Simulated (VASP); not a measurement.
# CdTe (I-4m2) in VASP: further runs

The runs below take CdTe through relaxation of the atoms, single point, with PBE.

All numbers are computed with VASP 6.6.1; they aren't measurements. Logs are shortened: lines on timing, memory, paths and dates and some standing lists are left out, and cuts for length are marked.

### Step 1. The cell of the first run

It takes space group I-4m2 (No. 119, tetragonal). The conventional cell has a = 4.569 Å, b = 4.569 Å, c = 6.520 Å, α = 90.00°, β = 90.00°, γ = 90.00°. Cd (site symmetry -4m2) has 4 Te at 2.81 Å within 3.7 Å. Te (site symmetry -4m2) has 4 Cd at 2.81 Å within 3.7 Å.

### Step 2. Relaxation of the atoms, PBE

File INCAR:

```
SYSTEM = CdTe
PREC = Accurate
ENCUT = 450
EDIFF = 1E-7
ISMEAR = 0
SIGMA = 0.05
LREAL = .False.
LASPH = .True.
NELM = 120
ALGO = Normal
ISIF = 2
LWAVE = .False.
LCHARG = .False.
GGA = PE
IBRION = 2
NSW = 80
EDIFFG = -0.003
GGA_COMPAT = .False.
NELMIN = 4
```

File KPOINTS:

```
Automatic mesh
0
Gamma
  9 9 9
  0 0 0
```

File POSCAR:

```
CdTe
1.0
    0.0000000000      3.2307785000      3.2599430000
    3.2307785000      0.0000000000      3.2599430000
    3.2307785000      3.2307785000      0.0000000000
Cd Te
1 1
Direct
    0.0000000000      0.0000000000      0.0000000000
    0.2500000000      0.2500000000      0.2500000000
```

Potentials or basis: VASP PAW PBE potentials, release 64 (Cd, Te).

Run with:

```sh
$ cat potpaw_PBE.64/Cd/POTCAR potpaw_PBE.64/Te/POTCAR > POTCAR
$ mpirun -np 1 vasp_std > vasp.out
```

OUTCAR:

```text
SYSTEM = CdTe
   PREC = Accurate
   ENCUT = 450
   EDIFF = 1E-7
   ISMEAR = 0
   LREAL = .False.
   LASPH = .True.
   NELM = 120
   ISIF = 2
   GGA = PE
   IBRION = 2
   NSW = 80
   EDIFFG = -0.003
   NELMIN = 4

 ion  position               nearest neighbor table
   1  0.000  0.000  0.000-   2 2.81   2 2.81   2 2.81   2 2.81
   2  0.250  0.250  0.250-   1 2.81   1 2.81   1 2.81   1 2.81

  LATTYP: Found a body centered tetragonal cell.
 ALAT       =     4.5690107717
 C/A-ratio  =     1.4269797831

  Lattice vectors:

 A1 = (  -3.2307785000,   0.0000000000,   3.2599430000)
 A2 = (   3.2307785000,   0.0000000000,   3.2599430000)
 A3 = (   0.0000000000,   3.2307785000,  -3.2599430000)

Analysis of symmetry for initial positions (statically):
=====================================================================
 Subroutine PRICEL returns:
 Original cell was already a primitive cell.

 Routine SETGRP: Setting up the symmetry group for a
 body centered tetragonal supercell.

 Subroutine GETGRP returns: Found  8 space group operations
 (whereof  8 operations were pure point group operations)
 out of a pool of 16 trial point group operations.

The static configuration has the point symmetry D_2d.

Analysis of symmetry for dynamics (positions and initial velocities):
=====================================================================
 Subroutine PRICEL returns:
 Original cell was already a primitive cell.

 Routine SETGRP: Setting up the symmetry group for a
 body centered tetragonal supercell.

 Subroutine GETGRP returns: Found  8 space group operations
 (whereof  8 operations were pure point group operations)
 out of a pool of 16 trial point group operations.

The dynamic configuration has the point symmetry D_2d.

 Subroutine INISYM returns: Found  8 space group operations
 (whereof  8 operations are pure point group operations),
 and found     1 'primitive' translations

----------------------------------------------------------------------------------------

                                     Primitive cell

  volume of cell :      68.0541

  direct lattice vectors                    reciprocal lattice vectors
     0.000000000  3.230778500  3.259943000    -0.154761461  0.154761461  0.153376915
     3.230778500  0.000000000  3.259943000     0.154761461 -0.154761461  0.153376915
     3.230778500  3.230778500  0.000000000     0.154761461  0.154761461 -0.153376915

  length of vectors
     4.589679518  4.589679518  4.569010772     0.267257736  0.267257736  0.267257736

  position of ions in fractional coordinates (direct lattice)
     0.000000000  0.000000000  0.000000000
     0.250000000  0.250000000  0.250000000

  ion indices of the primitive-cell ions
   primitive index   ion index
                 1           1
                 2           2

----------------------------------------------------------------------------------------

 KPOINTS: Automatic mesh

Automatic generation of k-mesh.
 Grid dimensions read from file:
 generate k-points for:    9    9    9

 Generating k-lattice:

  Cartesian coordinates                     Fractional coordinates (reciprocal lattice)
    -0.017195718  0.017195718  0.017041879     0.111111111  0.000000000  0.000000000
     0.017195718 -0.017195718  0.017041879     0.000000000  0.111111111  0.000000000
     0.017195718  0.017195718 -0.017041879     0.000000000  0.000000000  0.111111111

  Length of vectors
     0.029695304  0.029695304  0.029695304

  Shift w.r.t. Gamma in fractional coordinates (k-lattice)
     0.000000000  0.000000000  0.000000000

 Subroutine IBZKPT returns following result:
 ===========================================

 Found     75 irreducible k-points:

 Following reciprocal coordinates:
            Coordinates               Weight
  0.000000  0.000000  0.000000      1.000000
  0.111111 -0.000000  0.000000      8.000000
  0.222222 -0.000000  0.000000      8.000000
  0.333333  0.000000  0.000000      8.000000
  0.444444 -0.000000  0.000000      8.000000
  0.111111  0.111111  0.000000      2.000000
[... 16 lines left out ...]
 -0.333333  0.333333  0.000000      4.000000
  0.444444  0.444444  0.000000      2.000000
 [... further k-points ...]
   k-points           NKPTS =     75   k-points in BZ     NKDIM =     75   number of bands    NBANDS=     13
   number of dos      NEDOS =    301   number of ions     NIONS =      2
   total plane-waves  NPLWV =  32768
   dimension x,y,z NGX =    32 NGY =   32 NGZ =   32
   dimension x,y,z NGXF=    64 NGYF=   64 NGZF=   64
   ions per type =               1   1
   NGX,Y,Z   is equivalent  to a cutoff of  11.59, 11.59, 11.64 a.u.
   NGXF,Y,Z  is equivalent  to a cutoff of  23.18, 23.18, 23.29 a.u.
 SYSTEM =  CdTe
   PREC   = accura    normal or accurate (medium, high low for compatibility)
   ISTART =      0    job   : 0-new  1-cont  2-samecut
   ICHARG =      2    charge: 1-file 2-atom 10-const
   ISPIN  =      1    spin polarized calculation?
   LNONCOLLINEAR =      F non collinear calculations
   LSORBIT =      F    spin-orbit coupling
   LASPH  =      T    aspherical Exc in radial PAW
   ENCUT  =  450.0 eV  33.07 Ry    5.75 a.u.   7.94  7.94  7.90*2*pi/ulx,y,z
   NELM   =    120;   NELMIN=  4; NELMDL= -5     # of ELM steps
   EDIFF  = 0.1E-06   stopping-criterion for ELM
   LREAL  =      F    real-space projection
   EDIFFG = -.3E-02   stopping-criterion for IOM
   NSW    =     80    number of steps for IOM
   IBRION =      2    ionic relax: 0-MD 1-quasi-New 2-CG
   NFREE  =      1    steps in history (QN), initial steepest desc. (CG)
   ISIF   =      2    stress and relaxation
   ISYM   =      2    0-nonsym 1-usesym 2-fastsym
   POTIM  = 0.5000    time-step for ionic-motion
   TEBEG  =    0.0;   TEEND  =   0.0 temperature during run
   PSTRESS=    0.0 pullay stress
   NELECT =      18.0000    total number of electrons
   NUPDOWN=      -1.0000    fix difference up-down
   EMIN   =  10.00;   EMAX   =-10.00  energy-range for DOS
   EFERMI =   0.00;   METHOD = LEGACY
   ISMEAR =     0;   SIGMA  =   0.05  broadening in eV -4-tet -1-fermi 0-gaus
   EFERMI_NEDOS =   21; number of points for ismear=-14 and -15
   IALGO  =     38    algorithm
   IMIX   =      4    mixing-type and parameters
     AMIX     =   0.40;   BMIX     =  1.00
     AMIX_MAG =   1.60;   BMIX_MAG =  1.00
  volume/ion in A,a.u.               =      34.03       229.63
  Fermi-wavevector in a.u.,A,eV,Ry     =   1.050866  1.985850 15.025191  1.104320
  Thomas-Fermi vector in A             =   2.185887
   LORBIT       =      0    0 simple, 1 ext, 2 COOP (PROOUT), +10 PAW based schemes
   GGA     = PE    functional components
   LHFCALC =     F    Hartree Fock is set to
   AEXX    =    0.0000 exact exchange contribution
   IVDW    =     0    specifies the selected vdW correction
   LEPSILON=     F    determine dielectric tensor
   LRPA    =     F    only Hartree local field effects (RPA)
 conjugate gradient relaxation of ions
 non-spin polarized calculation
 Gauss-broadening in eV      SIGMA  =   0.05
  energy-cutoff  :      450.00
  volume of cell :       68.05
 maximum number of plane-waves:      1490
   NGX = 15   NGY = 15   NGZ = 15

 number of electron      18.0000009 magnetization

 Free energy of the ion-electron system (eV)
  ---------------------------------------------------
  ext. energy  EPLUGINS =         0.00000000
  ---------------------------------------------------
  free energy    TOTEN  =        -4.77516003 eV

  energy without entropy =       -4.77516003  energy(sigma->0) =       -4.77516003

 E-fermi :   2.5766     XC(G=0):  -8.5848

 val. band max:        2.3567178108   @ k =   0.0000   0.0000   0.0000
 cond. band min:       3.1179558348   @ k =   0.0000   0.0000   0.0000
 fundamental gap:      0.7612380240
 Fermi energy:         2.5765813868

 k-point     1 :       0.0000    0.0000    0.0000
  band No.  band energies     occupation
      1      -8.8264      2.00000
      2      -5.9407      2.00000
      3      -5.9384      2.00000
      4      -5.9384      2.00000
      5      -5.6793      2.00000
      6      -5.6780      2.00000
      7       2.3267      2.00000
      8       2.3567      2.00000
      9       2.3567      2.00000
     10       3.1180      0.00000
     11       6.9491      0.00000
     12       6.9491      0.00000
     13       6.9511      0.00000

 k-point     2 :       0.1111   -0.0000    0.0000
  band No.  band energies     occupation
      1      -8.7798      2.00000
      2      -5.9311      2.00000
      3      -5.9295      2.00000
      4      -5.9033      2.00000
      5      -5.6799      2.00000
      6      -5.6788      2.00000
      7       1.2942      2.00000
      8       2.2244      2.00000
      9       2.2477      2.00000
     10       3.9037      0.00000
     11       6.9158      0.00000
     12       7.1221      0.00000
     13       7.1225      0.00000

 k-point     3 :       0.2222   -0.0000    0.0000
  band No.  band energies     occupation
      1      -8.6615      2.00000
      2      -5.9100      2.00000
      3      -5.9083      2.00000
      4      -5.7849      2.00000
      5      -5.6796      2.00000
      6      -5.6793      2.00000
      7      -0.0598      2.00000
      8       1.9697      2.00000
      9       2.0009      2.00000
     10       4.3282      0.00000
     11       7.4126      0.00000
     12       7.4500      0.00000
     13       7.4780      0.00000
[... 305 lines left out ...]
 k-point    23 :      -0.3333    0.3333    0.0000
  band No.  band energies     occupation
      1      -8.3418      2.00000
      2      -5.8386      2.00000
      3      -5.8176      2.00000
      4      -5.7047      2.00000
      5      -5.6744      2.00000
      6      -5.1763      2.00000
      7      -1.8000      2.00000
      8      -0.2762      2.00000
      9       1.0506      2.00000
     10       5.4310      0.00000
     11       7.4857      0.00000
     12       9.1959      0.00000
     13       9.3432      0.00000

 k-point    24 :       0.4444    0.4444    0.0000
  band No.  band energies     occupation
      1      -8.3268      2.00000
      2      -5.7809      2.00000
      3      -5.7809      2.00000
      4      -5.7792      2.00000
      5      -5.6493      2.00000
      6      -5.2422      2.00000
      7      -1.8828      2.00000
      8       0.5506      2.00000
      9       0.5506      2.00000
     10       4.9637      0.00000
     11       5.1525      0.00000
     12      10.8870      0.00000
     13      11.1865      0.00000

 [... further k-points ...]

------------------------ aborting loop because EDIFF is reached ----------------------------------------

  FORCE on cell =-STRESS in cart. coord.  units (eV):
  Direction    XX          YY          ZZ          XY          YZ          ZX
  --------------------------------------------------------------------------------------
  -------------------------------------------------------------------------------------
  Total        1.1235323      1.1235323      1.0672824      0.0000000      0.0000000      0.0000000
  in kB       26.4509793     26.4509793     25.1267055      0.0000000      0.0000000      0.0000000
  external PRESSURE =      26.0095547 kB  Pullay stress =       0.0000000 kB

 VOLUME and BASIS-vectors are now :
 -----------------------------------------------------------------------------
  energy-cutoff  :      450.00
  volume of cell :       68.05
      direct lattice vectors                 reciprocal lattice vectors
     0.000000000  3.230778500  3.259943000    -0.154761461  0.154761461  0.153376915
     3.230778500  0.000000000  3.259943000     0.154761461 -0.154761461  0.153376915
     3.230778500  3.230778500  0.000000000     0.154761461  0.154761461 -0.153376915

 POSITION                                       TOTAL-FORCE (eV/Angst)
 -----------------------------------------------------------------------------------
      0.00000      0.00000      0.00000        -0.000000     -0.000000      0.000000
      1.61539      1.61539      1.62997         0.000000      0.000000      0.000000
 -----------------------------------------------------------------------------------
    total drift:                                0.000000      0.000000     -0.000000

  FREE ENERGIE OF THE ION-ELECTRON SYSTEM (eV)
  ---------------------------------------------------
  free  energy   TOTEN  =        -4.7751600259 eV

  energy  without entropy=       -4.7751600259  energy(sigma->0) =       -4.77516003

 reached required accuracy - stopping structural energy minimisation
```

It took 65 s on 1 thread of Intel Xeon 8259CL, shared host; peak memory 0.21 GiB.

What came out:

```
Free energy             : -4.7752 eV
Pressure after relaxing : 2.6 GPa
Band gap on the k mesh  : 0.76 eV
```

Stress tensor (GPa, compression positive):
```
2.65 0.00 0.00
0.00 2.65 0.00
0.00 0.00 2.51
```

Final structure:
```
CELL_PARAMETERS angstrom
0.00000 3.23078 3.25994
3.23078 0.00000 3.25994
3.23078 3.23078 0.00000
ATOMIC_POSITIONS crystal
Cd 0.00000 0.00000 0.00000
Te 0.25000 0.25000 0.25000
```

Levels at points of the mesh, in eV from the valence-band top:
```
           k point  band 7  band 8  band 9  band 10  band 11  band 12
(0.00, 0.00, 0.00)   -0.03    0.00    0.00     0.76     4.59     4.59
```

Caveat: semilocal functionals underestimate gaps, and a narrow one can read as zero; spin-orbit coupling is left out, which moves the levels of the heavy elements.

### Step 3. Single point, PBE, non-collinear spin, zero start, spin-orbit coupling

File INCAR:

```
PREC = Accurate ; ENCUT = 500
EDIFF = 1E-6 ; ISMEAR = 0
SIGMA = 0.03 ; LREAL = F
LASPH = T ; NELM = 200
ALGO = Normal ; ISIF = 2
LWAVE = F ; LCHARG = T
LNONCOLLINEAR = T ; MAGMOM = 0 0 0 0 0 0
LORBIT = 11 ; LSORBIT = T
GGA_COMPAT = F ; LORBMOM = T
GGA = PE ; LVHAR = T
NBANDS = 30
```

File KPOINTS:

```
Automatic mesh
0
Gamma
  9 9 9
```

POSCAR is that of step 2.

Potentials or basis: VASP PAW PBE potentials, release 64 (Cd, Te).

Run with:

```sh
$ cat potpaw_PBE.64/Cd/POTCAR potpaw_PBE.64/Te/POTCAR > POTCAR
$ mpirun -np 1 vasp_ncl > vasp.out
```

It took 16 min on 1 thread of Intel Xeon 8259CL, shared host; peak memory 0.6 GiB.

The run converged. Its results:

```
Free energy                                           : -4.9020 eV
Pressure                                              : 2.7 GPa
Net moment                                            : 0.00 μB per cell
Valence electrons inside the program's atomic spheres : Cd 10.32; Te 3.43
```

Stress tensor (GPa, compression positive):
```
2.78 0.00 0.00
0.00 2.78 0.00
0.00 0.00 2.65
```

Moments on the atoms (μB; x, y, z):
```
Cd  0.00 0.00 0.00
Te  0.00 0.00 0.00
```
